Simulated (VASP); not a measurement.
# In2GaP3 (P3m1) in VASP: notebook

The runs below take In2GaP3 through single point, with PBE.

All numbers are computed with VASP 6.6.1; they aren't measurements. Logs are shortened: lines on timing, memory, paths and dates and some standing lists are left out, and cuts for length are marked.

### 1 The cell of the first run

Symmetry: P3m1, No. 156, trigonal system. Conventional cell: a = 4.023 Å, b = 4.023 Å, c = 9.885 Å, α = 90.00°, β = 90.00°, γ = 120.00°. Ga (site symmetry 3m) has 4 P at 2.33 to 2.43 Å within 3.1 Å. In (site symmetry 3m) has 4 P at 2.49 to 2.53 Å within 3.3 Å. In (site symmetry 3m) has 4 P at 2.49 to 2.51 Å within 3.3 Å. Within 3.2 Å of P (site symmetry 3m) lie 3 Ga at 2.43 Å and 1 In at 2.53 Å. Within 3.3 Å of P (site symmetry 3m) lie 4 In at 2.49 to 2.51 Å. Within 3.1 Å of P (site symmetry 3m) lie 1 Ga at 2.33 Å and 3 In at 2.49 Å.

### 2 Single point, PBE (volume changed by -6%)

Contents of INCAR:

```
SYSTEM = In2GaP3
PREC = Accurate
ENCUT = 520
EDIFF = 1E-6
ISMEAR = 0
SIGMA = 0.01
LREAL = .False.
LASPH = .True.
NELM = 80
ALGO = Normal
ISIF = 2
LWAVE = .False.
LCHARG = .False.
GGA = PE
NBANDS = 36
```

Contents of KPOINTS:

```
Automatic mesh
0
Gamma
  6 6 2
  0 0 0
```

Contents of POSCAR:

```
In2GaP3
1.0
    4.0233761358      0.0000000000      0.0000000000
   -2.0116880679      3.4843459426      0.0000000000
    0.0000000000      0.0000000000      9.8854404462
Ga In P
1 2 3
Direct
    0.0000000000      0.0000000000      0.0008415830
    0.6666666667      0.3333333333      0.6734585785
    0.3333333333      0.6666666667      0.3276036500
    0.6666666667      0.3333333333      0.9292247872
    0.3333333333      0.6666666667      0.5819913807
    0.0000000000      0.0000000000      0.2368800207
```

Potentials or basis: VASP PAW PBE potentials, release 64 (Ga_d, In_d, P).

The run is started by

```bash
$ cat potpaw_PBE.64/Ga_d/POTCAR potpaw_PBE.64/In_d/POTCAR potpaw_PBE.64/P/POTCAR > POTCAR
$ mpirun -np 1 vasp_std > vasp.out
```

OUTCAR:

```text
SYSTEM = In2GaP3
   PREC = Accurate
   ENCUT = 520
   EDIFF = 1E-6
   ISMEAR = 0
   LREAL = .False.
   LASPH = .True.
   NELM = 80
   ISIF = 2
   GGA = PE

 ion  position               nearest neighbor table
   1  0.000  0.000  0.001-   6 2.33   4 2.43   4 2.43   4 2.43
   2  0.667  0.333  0.673-   5 2.49   5 2.49   5 2.49   4 2.53
   3  0.333  0.667  0.328-   6 2.49   6 2.49   6 2.49   5 2.51
   4  0.667  0.333  0.929-   1 2.43   1 2.43   1 2.43   2 2.53
   5  0.333  0.667  0.582-   2 2.49   2 2.49   2 2.49   3 2.51
   6  0.000  0.000  0.237-   1 2.33   3 2.49   3 2.49   3 2.49

  LATTYP: Found a hexagonal cell.
 ALAT       =     4.0233761358
 C/A-ratio  =     2.4570013125

  Lattice vectors:

 A1 = (   4.0233761358,   0.0000000000,   0.0000000000)
 A2 = (  -2.0116880679,   3.4843459426,   0.0000000000)
 A3 = (   0.0000000000,   0.0000000000,   9.8854404462)

Analysis of symmetry for initial positions (statically):
=====================================================================
 Subroutine PRICEL returns:
 Original cell was already a primitive cell.

 Routine SETGRP: Setting up the symmetry group for a
 hexagonal supercell.

 Subroutine GETGRP returns: Found  6 space group operations
 (whereof  6 operations were pure point group operations)
 out of a pool of 24 trial point group operations.

The static configuration has the point symmetry C_3v.

Analysis of symmetry for dynamics (positions and initial velocities):
=====================================================================
 Subroutine PRICEL returns:
 Original cell was already a primitive cell.

 Routine SETGRP: Setting up the symmetry group for a
 hexagonal supercell.

 Subroutine GETGRP returns: Found  6 space group operations
 (whereof  6 operations were pure point group operations)
 out of a pool of 24 trial point group operations.

The dynamic configuration has the point symmetry C_3v.

 Subroutine INISYM returns: Found  6 space group operations
 (whereof  6 operations are pure point group operations),
 and found     1 'primitive' translations

----------------------------------------------------------------------------------------

                                     Primitive cell

  volume of cell :     138.5824

  direct lattice vectors                    reciprocal lattice vectors
     4.023376136  0.000000000  0.000000000     0.248547480  0.143498955  0.000000000
    -2.011688068  3.484345943  0.000000000     0.000000000  0.286997909  0.000000000
     0.000000000  0.000000000  9.885440446     0.000000000  0.000000000  0.101158872

  length of vectors
     4.023376136  4.023376136  9.885440446     0.286997909  0.286997909  0.101158872

  position of ions in fractional coordinates (direct lattice)
     0.000000000  0.000000000  0.000841583
     0.666666667  0.333333333  0.673458579
     0.333333333  0.666666667  0.327603650
     0.666666667  0.333333333  0.929224787
     0.333333333  0.666666667  0.581991381
     0.000000000  0.000000000  0.236880021

  ion indices of the primitive-cell ions
   primitive index   ion index
                 1           1
                 2           2
                 3           3
                 4           4
                 5           5
                 6           6

----------------------------------------------------------------------------------------

 KPOINTS: Automatic mesh

Automatic generation of k-mesh.
 Grid dimensions read from file:
 generate k-points for:    6    6    2

 Generating k-lattice:

  Cartesian coordinates                     Fractional coordinates (reciprocal lattice)
     0.041424580  0.023916492  0.000000000     0.166666667 -0.000000000  0.000000000
     0.000000000  0.047832985  0.000000000     0.000000000  0.166666667  0.000000000
     0.000000000  0.000000000  0.050579436     0.000000000  0.000000000  0.500000000

  Length of vectors
     0.047832985  0.047832985  0.050579436

  Shift w.r.t. Gamma in fractional coordinates (k-lattice)
     0.000000000  0.000000000  0.000000000

 Subroutine IBZKPT returns following result:
 ===========================================

 Found     14 irreducible k-points:

 Following reciprocal coordinates:
            Coordinates               Weight
  0.000000  0.000000  0.000000      1.000000
  0.166667  0.000000  0.000000      6.000000
  0.333333  0.000000  0.000000      6.000000
  0.500000  0.000000  0.000000      3.000000
  0.166667  0.166667  0.000000      6.000000
  0.333333  0.166667  0.000000     12.000000
  0.333333  0.333333  0.000000      2.000000
  0.000000  0.000000  0.500000      1.000000
  0.166667  0.000000  0.500000      6.000000
  0.333333  0.000000  0.500000      6.000000
  0.500000  0.000000  0.500000      3.000000
  0.166667  0.166667  0.500000      6.000000
  0.333333  0.166667  0.500000     12.000000
  0.333333  0.333333  0.500000      2.000000
   k-points           NKPTS =     14   k-points in BZ     NKDIM =     14   number of bands    NBANDS=     36
   number of dos      NEDOS =    301   number of ions     NIONS =      6
   total plane-waves  NPLWV =  72000
   dimension x,y,z NGX =    30 NGY =   30 NGZ =   80
   dimension x,y,z NGXF=    60 NGYF=   60 NGZF=  160
   ions per type =               1   2   3
   NGX,Y,Z   is equivalent  to a cutoff of  12.40, 12.40, 13.45 a.u.
   NGXF,Y,Z  is equivalent  to a cutoff of  24.79, 24.79, 26.91 a.u.
 SYSTEM =  In2GaP3
   PREC   = accura    normal or accurate (medium, high low for compatibility)
   ISTART =      0    job   : 0-new  1-cont  2-samecut
   ICHARG =      2    charge: 1-file 2-atom 10-const
   ISPIN  =      1    spin polarized calculation?
   LNONCOLLINEAR =      F non collinear calculations
   LSORBIT =      F    spin-orbit coupling
   LASPH  =      T    aspherical Exc in radial PAW
   ENCUT  =  520.0 eV  38.22 Ry    6.18 a.u.   7.48  7.48 18.38*2*pi/ulx,y,z
   NELM   =     80;   NELMIN=  2; NELMDL= -5     # of ELM steps
   EDIFF  = 0.1E-05   stopping-criterion for ELM
   LREAL  =      F    real-space projection
   EDIFFG = 0.1E-04   stopping-criterion for IOM
   NSW    =      0    number of steps for IOM
   IBRION =     -1    ionic relax: 0-MD 1-quasi-New 2-CG
   NFREE  =      0    steps in history (QN), initial steepest desc. (CG)
   ISIF   =      2    stress and relaxation
   ISYM   =      2    0-nonsym 1-usesym 2-fastsym
   POTIM  = 0.5000    time-step for ionic-motion
   TEBEG  =    0.0;   TEEND  =   0.0 temperature during run
   PSTRESS=    0.0 pullay stress
   NELECT =      54.0000    total number of electrons
   NUPDOWN=      -1.0000    fix difference up-down
   EMIN   =  10.00;   EMAX   =-10.00  energy-range for DOS
   EFERMI =   0.00;   METHOD = LEGACY
   ISMEAR =     0;   SIGMA  =   0.01  broadening in eV -4-tet -1-fermi 0-gaus
   EFERMI_NEDOS =   21; number of points for ismear=-14 and -15
   IALGO  =     38    algorithm
   IMIX   =      4    mixing-type and parameters
     AMIX     =   0.40;   BMIX     =  1.00
     AMIX_MAG =   1.60;   BMIX_MAG =  1.00
  volume/ion in A,a.u.               =      23.10       155.87
  Fermi-wavevector in a.u.,A,eV,Ry     =   1.195740  2.259621 19.453532  1.429794
  Thomas-Fermi vector in A             =   2.331698
   LORBIT       =      0    0 simple, 1 ext, 2 COOP (PROOUT), +10 PAW based schemes
   GGA     = PE    functional components
   LHFCALC =     F    Hartree Fock is set to
   AEXX    =    0.0000 exact exchange contribution
   IVDW    =     0    specifies the selected vdW correction
   LEPSILON=     F    determine dielectric tensor
   LRPA    =     F    only Hartree local field effects (RPA)
 non-spin polarized calculation
 Gauss-broadening in eV      SIGMA  =   0.01
  energy-cutoff  :      520.00
  volume of cell :      138.58
 maximum number of plane-waves:      3753
 NGX is ok and might be reduce to    30
   NGX = 15   NGY = 15   NGZ = 37

 number of electron      53.9999983 magnetization

 Free energy of the ion-electron system (eV)
  ---------------------------------------------------
  ext. energy  EPLUGINS =         0.00000000
  ---------------------------------------------------
  free energy    TOTEN  =       -25.61121298 eV

  energy without entropy =      -25.61121298  energy(sigma->0) =      -25.61121298

 E-fermi :   5.4169     XC(G=0):  -9.5306

 val. band max:        5.3214260548   @ k =   0.0000   0.0000   0.0000
 cond. band min:       6.0514413447   @ k =   0.0000   0.0000   0.0000
 fundamental gap:      0.7300152900
 Fermi energy:         5.4169340774

 k-point     1 :       0.0000    0.0000    0.0000
  band No.  band energies     occupation
      1      -9.4778      2.00000
      2      -9.4067      2.00000
      3      -9.4067      2.00000
      4      -9.3428      2.00000
      5      -9.3428      2.00000
      6      -9.0678      2.00000
[... 28 lines left out ...]
     35       9.9841      0.00000
     36      10.4068      0.00000

 k-point     2 :       0.1667    0.0000    0.0000
  band No.  band energies     occupation
      1      -9.4761      2.00000
      2      -9.4170      2.00000
      3      -9.4000      2.00000
      4      -9.3462      2.00000
      5      -9.3420      2.00000
      6      -9.0851      2.00000
[... 28 lines left out ...]
     35      10.1808      0.00000
     36      10.5585      0.00000

 k-point     3 :       0.3333    0.0000    0.0000
  band No.  band energies     occupation
      1      -9.4768      2.00000
      2      -9.4343      2.00000
      3      -9.3880      2.00000
      4      -9.3526      2.00000
      5      -9.3387      2.00000
      6      -9.1296      2.00000
[... 28 lines left out ...]
     35      11.0356      0.00000
     36      11.1781      0.00000
[... 352 lines left out ...]
 k-point    13 :       0.3333    0.1667    0.5000
  band No.  band energies     occupation
      1      -9.4731      2.00000
      2      -9.4440      2.00000
      3      -9.3857      2.00000
      4      -9.3525      2.00000
      5      -9.3395      2.00000
      6      -9.1414      2.00000
[... 28 lines left out ...]
     35      11.0124      0.00000
     36      11.4824      0.00000

 k-point    14 :       0.3333    0.3333    0.5000
  band No.  band energies     occupation
      1      -9.4649      2.00000
      2      -9.4530      2.00000
      3      -9.3863      2.00000
      4      -9.3480      2.00000
      5      -9.3445      2.00000
      6      -9.1381      2.00000
[... 28 lines left out ...]
     35      11.2430      0.00000
     36      11.4866      0.00000

------------------------ aborting loop because EDIFF is reached ----------------------------------------

  FORCE on cell =-STRESS in cart. coord.  units (eV):
  Direction    XX          YY          ZZ          XY          YZ          ZX
  --------------------------------------------------------------------------------------
  -------------------------------------------------------------------------------------
  Total        3.9620878      3.9620878      3.9178300      0.0000000      0.0000000      0.0000000
  in kB       45.8064618     45.8064618     45.2947896      0.0000000      0.0000000      0.0000000
  external PRESSURE =      45.6359044 kB  Pullay stress =       0.0000000 kB

 VOLUME and BASIS-vectors are now :
 -----------------------------------------------------------------------------
  energy-cutoff  :      520.00
  volume of cell :      138.58
      direct lattice vectors                 reciprocal lattice vectors
     4.023376136  0.000000000  0.000000000     0.248547480  0.143498955  0.000000000
    -2.011688068  3.484345943  0.000000000     0.000000000  0.286997909  0.000000000
     0.000000000  0.000000000  9.885440446     0.000000000  0.000000000  0.101158872

 POSITION                                       TOTAL-FORCE (eV/Angst)
 -----------------------------------------------------------------------------------
      0.00000      0.00000      0.00832         0.000000      0.000000     -0.103464
      2.01169      1.16145      6.65743        -0.000000     -0.000000      0.067753
     -0.00000      2.32290      3.23851        -0.000000     -0.000000      0.061301
      2.01169      1.16145      9.18580        -0.000000     -0.000000      0.077946
     -0.00000      2.32290      5.75324        -0.000000     -0.000000     -0.065515
      0.00000      0.00000      2.34166        -0.000000     -0.000000     -0.038020
 -----------------------------------------------------------------------------------
    total drift:                               -0.000001      0.000001      0.000365

  FREE ENERGIE OF THE ION-ELECTRON SYSTEM (eV)
  ---------------------------------------------------
  free  energy   TOTEN  =       -25.6112129798 eV

  energy  without entropy=      -25.6112129798  energy(sigma->0) =      -25.61121298
```

It took 2.4 min on 1 thread of Intel Xeon 8259CL, shared host; peak memory 0.29 GiB.

What came out:

* Free energy: -25.6112 eV
* Pressure: 4.6 GPa
* Largest force: 0.103 eV/Å
* Band gap on the k mesh: 0.73 eV, direct

Forces in eV/Å, atoms in the order of the input:
```
Ga   0.000  0.000 -0.103
In   0.000  0.000  0.068
In   0.000  0.000  0.061
P    0.000  0.000  0.078
P    0.000  0.000 -0.066
P    0.000  0.000 -0.038
```

Caveat: spin-orbit coupling is left out, which moves the levels of the heavy elements. A k mesh can miss the band edges.

### 3 Single point, PBE (volume changed by -3%)

Contents of INCAR:

```
SYSTEM = In2GaP3
ALGO = Normal
EDIFF = 1E-6
ENCUT = 520
GGA = PE
ISIF = 2
ISMEAR = 0
LASPH = .True.
LCHARG = .True.
LELF = .True.
LREAL = .False.
LVHAR = .True.
LWAVE = .False.
NBANDS = 36
NELM = 80
PREC = Accurate
SIGMA = 0.01
```

Contents of KPOINTS:

```
k-points
0
Gamma
  6 6 2
  0 0 0
```

POSCAR, as its differences from that of step 2:

```diff
@@ -2,5 +2,5 @@
 1.0
-    4.0233761358      0.0000000000      0.0000000000
-   -2.0116880679      3.4843459426      0.0000000000
-    0.0000000000      0.0000000000      9.8854404462
+    4.0657305760      0.0000000000      0.0000000000
+   -2.0328652880      3.5210259638      0.0000000000
+    0.0000000000      0.0000000000      9.9895053615
 Ga In P
```

Potentials or basis: VASP PAW PBE potentials, release 64 (Ga_d, In_d, P).

The run is started by

```bash
$ cat potpaw_PBE.64/Ga_d/POTCAR potpaw_PBE.64/In_d/POTCAR potpaw_PBE.64/P/POTCAR > POTCAR
$ mpirun -np 1 vasp_std > vasp.out
```

OUTCAR:

```text
SYSTEM = In2GaP3
   EDIFF = 1E-6
   ENCUT = 520
   GGA = PE
   ISIF = 2
   ISMEAR = 0
   LASPH = .True.
   LREAL = .False.
   NELM = 80
   PREC = Accurate

 ion  position               nearest neighbor table
   1  0.000  0.000  0.001-   6 2.36   4 2.45   4 2.45   4 2.45
   2  0.667  0.333  0.673-   5 2.52   5 2.52   5 2.52   4 2.55
   3  0.333  0.667  0.328-   6 2.52   6 2.52   6 2.52   5 2.54
   4  0.667  0.333  0.929-   1 2.45   1 2.45   1 2.45   2 2.55
   5  0.333  0.667  0.582-   2 2.52   2 2.52   2 2.52   3 2.54
   6  0.000  0.000  0.237-   1 2.36   3 2.52   3 2.52   3 2.52

  LATTYP: Found a hexagonal cell.
 ALAT       =     4.0657305760
 C/A-ratio  =     2.4570013125

  Lattice vectors:

 A1 = (   4.0657305760,   0.0000000000,   0.0000000000)
 A2 = (  -2.0328652880,   3.5210259638,   0.0000000000)
 A3 = (   0.0000000000,   0.0000000000,   9.9895053615)

Analysis of symmetry for initial positions (statically):
=====================================================================
 Subroutine PRICEL returns:
 Original cell was already a primitive cell.
[... 170 lines left out ...]
 cond. band min:       5.5541100867   @ k =   0.0000   0.0000   0.0000
 fundamental gap:      0.5746787294
 Fermi energy:         5.0544141328

 k-point     1 :       0.0000    0.0000    0.0000
  band No.  band energies     occupation
      1      -9.7628      2.00000
      2      -9.6998      2.00000
      3      -9.6998      2.00000
      4      -9.6418      2.00000
      5      -9.6418      2.00000
      6      -9.3280      2.00000
[... 535 lines left out ...]
     35      10.8353      0.00000
     36      11.0606      0.00000

------------------------ aborting loop because EDIFF is reached ----------------------------------------

  FORCE on cell =-STRESS in cart. coord.  units (eV):
  Direction    XX          YY          ZZ          XY          YZ          ZX
  --------------------------------------------------------------------------------------
  -------------------------------------------------------------------------------------
  Total        1.8990978      1.8990978      1.7892021      0.0000000      0.0000000     -0.0000000
  in kB       21.2767900     21.2767900     20.0455585      0.0000000      0.0000000     -0.0000000
  external PRESSURE =      20.8663795 kB  Pullay stress =       0.0000000 kB

 VOLUME and BASIS-vectors are now :
 -----------------------------------------------------------------------------
  energy-cutoff  :      520.00
  volume of cell :      143.01
      direct lattice vectors                 reciprocal lattice vectors
     4.065730576  0.000000000  0.000000000     0.245958256  0.142004065  0.000000000
    -2.032865288  3.521025964  0.000000000     0.000000000  0.284008130  0.000000000
     0.000000000  0.000000000  9.989505361     0.000000000  0.000000000  0.100105057

 POSITION                                       TOTAL-FORCE (eV/Angst)
 -----------------------------------------------------------------------------------
      0.00000      0.00000      0.00841         0.000000      0.000000     -0.044130
      2.03287      1.17368      6.72752        -0.000000      0.000000      0.034167
     -0.00000      2.34735      3.27260        -0.000000     -0.000000      0.028985
      2.03287      1.17368      9.28250        -0.000000     -0.000000      0.034527
     -0.00000      2.34735      5.81381        -0.000000      0.000000     -0.033227
      0.00000      0.00000      2.36631        -0.000000      0.000000     -0.020322
 -----------------------------------------------------------------------------------
    total drift:                               -0.000002      0.000001     -0.000261

  FREE ENERGIE OF THE ION-ELECTRON SYSTEM (eV)
  ---------------------------------------------------
  free  energy   TOTEN  =       -25.7029756943 eV

  energy  without entropy=      -25.7029756943  energy(sigma->0) =      -25.70297569
```

stdout:

```text
POSCAR found type information on POSCAR GaInP
 POSCAR found :  3 types and       6 ions
 scaLAPACK will be used
 LDA part: xc-table for (Slater+PW92), standard interpolation
 POSCAR, INCAR and KPOINTS ok, starting setup
 FFT: planning ... GRIDC
 FFT: planning ... GRID_SOFT
 FFT: planning ... GRID
 WAVECAR not read
 entering main loop
```

It took 2.2 min on 1 thread of Intel Xeon 8259CL, shared host; peak memory 0.28 GiB.

Results:

| Item | Value |
| --- | --- |
| Free energy | -25.7030 eV |
| Pressure | 2.1 GPa |
| Largest force | 0.044 eV/Å |
| Band gap on the k mesh | 0.57 eV, direct |

Forces in eV/Å, atoms in the order of the input:
```
Ga   0.000  0.000 -0.044
In   0.000  0.000  0.034
In   0.000  0.000  0.029
P    0.000  0.000  0.035
P    0.000  0.000 -0.033
P    0.000  0.000 -0.020
```

Caveat: spin-orbit coupling is left out, which moves the levels of the heavy elements. A k mesh can miss the band edges.
